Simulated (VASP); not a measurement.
# PbS (Fm-3m) in VASP: single point with r2SCAN+D3(BJ)

Aim: the single point of PbS with r2SCAN+D3(BJ).

All numbers are computed with VASP 6.6.1; they aren't measurements. Logs are shortened: lines on timing, memory, paths and dates and some standing lists are left out, and cuts for length are marked.

## 1. The cell of the first run

Symmetry: Fm-3m, No. 225, cubic system. The conventional cell has a = 5.931 Å, b = 5.931 Å, c = 5.931 Å, α = 90.00°, β = 90.00°, γ = 90.00°. Pb (site symmetry m-3m) has 6 S at 2.97 Å within 3.9 Å. S (site symmetry m-3m) has 6 Pb at 2.97 Å within 3.9 Å.

## 2. Single point, r2SCAN+D3(BJ)

POSCAR

```
PbS
1.0
    0.0000000000      2.9657500000      2.9657500000
    2.9657500000      0.0000000000      2.9657500000
    2.9657500000      2.9657500000      0.0000000000
Pb S
1 1
Direct
    0.0000000000      0.0000000000      0.0000000000
    0.5000000000      0.5000000000      0.5000000000
```

INCAR.step1

```
PREC     = Accurate       # precision mode
ENCUT    = 550            # plane-wave cutoff, eV
ISMEAR   = 1              # smearing method
SIGMA    = 0.1            # smearing width, eV
LREAL    = F              # projectors in reciprocal space
LASPH    = T              # aspherical terms in the spheres
NELM     = 120            # most SCF steps
NBANDS   = 17             # bands
GGA      = PE             # functional
ALGO     = Normal         # electronic algorithm
EDIFF    = 1E-5           # SCF threshold, eV
LWAVE    = T              # write WAVECAR
LCHARG   = F              # write CHGCAR
GGA_COMPAT= F
```

INCAR.step2

```
PREC     = Accurate       # precision mode
ENCUT    = 550            # plane-wave cutoff, eV
EDIFF    = 1E-6           # SCF threshold, eV
ISMEAR   = 1              # smearing method
SIGMA    = 0.1            # smearing width, eV
LREAL    = F              # projectors in reciprocal space
LASPH    = T              # aspherical terms in the spheres
NELM     = 120            # most SCF steps
ALGO     = Normal         # electronic algorithm
ISIF     = 2              # what is computed and relaxed
LWAVE    = F              # write WAVECAR
LCHARG   = T              # write CHGCAR
METAGGA  = R2SCAN         # meta-GGA
LMIXTAU  = T            
IVDW     = 12             # dispersion correction
VDW_S6   = 1.0          
VDW_S8   = 0.78981345   
VDW_A1   = 0.49484001   
VDW_A2   = 5.73083694   
LELF     = T              # ELF
LVHAR    = T            
NBANDS   = 17             # bands
ISTART   = 1            
GGA_COMPAT= F
```

KPOINTS

```
Automatic mesh
0
Gamma
  7 7 7
```

Potentials or basis: VASP PAW PBE potentials, release 64 (Pb_d, S).

Run with:

```sh
$ cat potpaw_PBE.64/Pb_d/POTCAR potpaw_PBE.64/S/POTCAR > POTCAR
$ cp INCAR.step1 INCAR
$ mpirun -np 1 vasp_std > vasp.out
$ cp INCAR.step2 INCAR
$ mpirun -np 1 vasp_std > vasp.out
```

OUTCAR:

```text
PREC = Accurate
   ENCUT = 550
   EDIFF = 1E-6
   ISMEAR = 1
   LREAL = F
   LASPH = T
   NELM = 120
   ISIF = 2
   METAGGA = R2SCAN
   IVDW = 12
   ISTART = 1
 IVDW          = 12

 ion  position               nearest neighbor table
   1  0.000  0.000  0.000-   2 2.97   2 2.97   2 2.97   2 2.97   2 2.97   2 2.97
   2  0.500  0.500  0.500-   1 2.97   1 2.97   1 2.97   1 2.97   1 2.97   1 2.97

  LATTYP: Found a face centered cubic cell.
 ALAT       =     5.9315000000

  Lattice vectors:

 A1 = (   0.0000000000,   2.9657500000,   2.9657500000)
 A2 = (   2.9657500000,   0.0000000000,   2.9657500000)
 A3 = (   2.9657500000,   2.9657500000,   0.0000000000)

Analysis of symmetry for initial positions (statically):
=====================================================================
 Subroutine PRICEL returns:
 Original cell was already a primitive cell.

 Routine SETGRP: Setting up the symmetry group for a
 face centered cubic supercell.

 Subroutine GETGRP returns: Found 48 space group operations
 (whereof 48 operations were pure point group operations)
 out of a pool of 48 trial point group operations.

The static configuration has the point symmetry O_h .

Analysis of symmetry for dynamics (positions and initial velocities):
=====================================================================
 Subroutine PRICEL returns:
 Original cell was already a primitive cell.

 Routine SETGRP: Setting up the symmetry group for a
 face centered cubic supercell.

 Subroutine GETGRP returns: Found 48 space group operations
 (whereof 48 operations were pure point group operations)
 out of a pool of 48 trial point group operations.

The dynamic configuration has the point symmetry O_h .

 Subroutine INISYM returns: Found 48 space group operations
 (whereof 48 operations are pure point group operations),
 and found     1 'primitive' translations

----------------------------------------------------------------------------------------

                                     Primitive cell

  volume of cell :      52.1715

  direct lattice vectors                    reciprocal lattice vectors
     0.000000000  2.965750000  2.965750000    -0.168591419  0.168591419  0.168591419
     2.965750000  0.000000000  2.965750000     0.168591419 -0.168591419  0.168591419
[... 74 lines left out ...]
   ISPIN  =      1    spin polarized calculation?
   LNONCOLLINEAR =      F non collinear calculations
   LSORBIT =      F    spin-orbit coupling
   LASPH  =      T    aspherical Exc in radial PAW
   ENCUT  =  550.0 eV  40.42 Ry    6.36 a.u.   8.02  8.02  8.02*2*pi/ulx,y,z
   NELM   =    120;   NELMIN=  2; NELMDL=  0     # of ELM steps
   EDIFF  = 0.1E-05   stopping-criterion for ELM
   LREAL  =      F    real-space projection
   EDIFFG = 0.1E-04   stopping-criterion for IOM
   NSW    =      0    number of steps for IOM
   IBRION =     -1    ionic relax: 0-MD 1-quasi-New 2-CG
   NFREE  =      0    steps in history (QN), initial steepest desc. (CG)
   ISIF   =      2    stress and relaxation
   ISYM   =      2    0-nonsym 1-usesym 2-fastsym
   POTIM  = 0.5000    time-step for ionic-motion
   TEBEG  =    0.0;   TEEND  =   0.0 temperature during run
   PSTRESS=    0.0 pullay stress
   NELECT =      20.0000    total number of electrons
   NUPDOWN=      -1.0000    fix difference up-down
   EMIN   =  10.00;   EMAX   =-10.00  energy-range for DOS
   EFERMI =   0.00;   METHOD = LEGACY
   ISMEAR =     1;   SIGMA  =   0.10  broadening in eV -4-tet -1-fermi 0-gaus
   EFERMI_NEDOS =   21; number of points for ismear=-14 and -15
   IALGO  =     38    algorithm
   IMIX   =      4    mixing-type and parameters
     AMIX     =   0.40;   BMIX     =  1.00
     AMIX_MAG =   1.60;   BMIX_MAG =  1.00
  volume/ion in A,a.u.               =      26.09       176.04
  Fermi-wavevector in a.u.,A,eV,Ry     =   1.189251  2.247359 19.242973  1.414319
  Thomas-Fermi vector in A             =   2.325363
   LORBIT       =      0    0 simple, 1 ext, 2 COOP (PROOUT), +10 PAW based schemes
   METAGGA = R2SCAN    functional components
   LHFCALC =     F    Hartree Fock is set to
   AEXX    =    0.0000 exact exchange contribution
   IVDW    =    12    specifies the selected vdW correction
   LEPSILON=     F    determine dielectric tensor
   LRPA    =     F    only Hartree local field effects (RPA)
 non-spin polarized calculation
 Methfessel and Paxton  Order N= 1 SIGMA  =   0.10
  energy-cutoff  :      550.00
  volume of cell :       52.17
 maximum number of plane-waves:      1541
   NGX = 17   NGY = 17   NGZ = 17

 number of electron      19.9999998 magnetization

 Free energy of the ion-electron system (eV)
  ---------------------------------------------------
  ext. energy  EPLUGINS =         0.00000000
  ---------------------------------------------------
  free energy    TOTEN  =       -65.60816014 eV

  energy without entropy =      -65.60829538  energy(sigma->0) =      -65.60820522

 E-fermi :   5.5703     XC(G=0): -10.2560

 val. band max:        5.4861388985   @ k =   0.4286   0.0000   0.0000
 cond. band min:       6.6217008406   @ k =   0.4286   0.0000   0.0000
 fundamental gap:      1.1355619421
 Fermi energy:         5.5703269596

 k-point     1 :       0.0000    0.0000    0.0000
  band No.  band energies     occupation
      1     -11.7505      2.00000
      2     -11.7505      2.00000
      3     -11.7505      2.00000
      4     -11.7348      2.00000
      5     -11.7348      2.00000
      6      -8.5145      2.00000
[... 377 lines left out ...]
      4     -11.7244      2.00000
      5     -11.6933      2.00000
      6      -6.8056      2.00000
[... 9 lines left out ...]
     16      17.9575      0.00000
     17      18.6935      0.00000

------------------------ aborting loop because EDIFF is reached ----------------------------------------

 Edisp (eV)   -0.32834

 E8    (eV) :    -0.1162

  FORCE on cell =-STRESS in cart. coord.  units (eV):
  Direction    XX          YY          ZZ          XY          YZ          ZX
  --------------------------------------------------------------------------------------
  -------------------------------------------------------------------------------------
  Total       0.07690     0.07690     0.07690     0.00000    -0.00000     0.00000
  in kB       2.36145     2.36145     2.36145     0.00000    -0.00000     0.00000
  external pressure =        2.36 kB  Pullay stress =        0.00 kB

 VOLUME and BASIS-vectors are now :
 -----------------------------------------------------------------------------
  energy-cutoff  :      550.00
  volume of cell :       52.17
      direct lattice vectors                 reciprocal lattice vectors
     0.000000000  2.965750000  2.965750000    -0.168591419  0.168591419  0.168591419
     2.965750000  0.000000000  2.965750000     0.168591419 -0.168591419  0.168591419
     2.965750000  2.965750000  0.000000000     0.168591419  0.168591419 -0.168591419

 POSITION                                       TOTAL-FORCE (eV/Angst)
 -----------------------------------------------------------------------------------
      0.00000      0.00000      0.00000         0.000000     -0.000000      0.000000
      2.96575      2.96575      2.96575        -0.000000      0.000000     -0.000000
 -----------------------------------------------------------------------------------
    total drift:                                0.000000     -0.000000     -0.000000

  FREE ENERGIE OF THE ION-ELECTRON SYSTEM (eV)
  ---------------------------------------------------
  free  energy   TOTEN  =       -65.9364986631 eV

  energy  without entropy=      -65.9366338966  energy(sigma->0) =      -65.93654374
```

OUTCAR.step1:

```text
PREC = Accurate
   ENCUT = 550
   ISMEAR = 1
   LREAL = F
   LASPH = T
[... 613 lines left out ...]
 -----------------------------------------------------------------------------------
      0.00000      0.00000      0.00000         0.000000     -0.000000      0.000000
      2.96575      2.96575      2.96575        -0.000000      0.000000     -0.000000
 -----------------------------------------------------------------------------------
    total drift:                                0.000000     -0.000000     -0.000000

  FREE ENERGIE OF THE ION-ELECTRON SYSTEM (eV)
  ---------------------------------------------------
  free  energy   TOTEN  =        -8.7576428967 eV

  energy  without entropy=       -8.7577787944  energy(sigma->0) =       -8.75768820
```

OSZICAR.step1:

```text
N       E                     dE             d eps       ncg     rms          rms(c)
DAV:   1     0.161817361150E+03    0.16182E+03   -0.99542E+03   680   0.130E+03
DAV:   2     0.352790878456E+01   -0.15829E+03   -0.15256E+03   731   0.326E+02
DAV:   3    -0.889204622299E+01   -0.12420E+02   -0.12335E+02   875   0.941E+01
DAV:   4    -0.922779633220E+01   -0.33575E+00   -0.33540E+00   894   0.167E+01
DAV:   5    -0.923941029590E+01   -0.11614E-01   -0.11613E-01   997   0.301E+00    0.466E+00
DAV:   6    -0.875372064522E+01    0.48569E+00   -0.13784E+00  1055   0.797E+00    0.327E+00
DAV:   7    -0.875437603581E+01   -0.65539E-03   -0.14410E-01   843   0.189E+00    0.187E+00
DAV:   8    -0.875794026039E+01   -0.35642E-02   -0.16173E-02   785   0.136E+00    0.251E-01
DAV:   9    -0.875745639691E+01    0.48386E-03   -0.33394E-03  1053   0.503E-01    0.839E-02
DAV:  10    -0.875763290635E+01   -0.17651E-03   -0.35805E-04   748   0.113E-01    0.505E-02
DAV:  11    -0.875764289666E+01   -0.99903E-05   -0.55634E-05   955   0.791E-02
   1 F= -.87576429E+01 E0= -.87576882E+01  d E =0.135898E-03
```

It took 76 s on 1 thread of Intel Xeon 8481C, shared host; peak memory 0.2 GiB.

Results:

```
Free energy                : -65.9365 eV
Pressure                   : 0.2 GPa
Dispersion energy per atom : -0.164 eV
```

Levels at points of the mesh, in eV from the Fermi level:
```
           k point  band 6  band 7  band 8  band 9  band 10  band 11  band 12  band 13  band 14  band 15
(0.00, 0.00, 0.00)  -14.08   -5.97   -2.20   -2.20    -2.20     5.69     5.69     5.69     7.27     7.27
```

Caveat: this odd mesh misses L, so gap, dielectric constants and Born charges aren't listed; the PAW data sets were made with another functional, which shifts forces and pressure a little; spin-orbit coupling is left out, which moves the levels of the heavy elements.
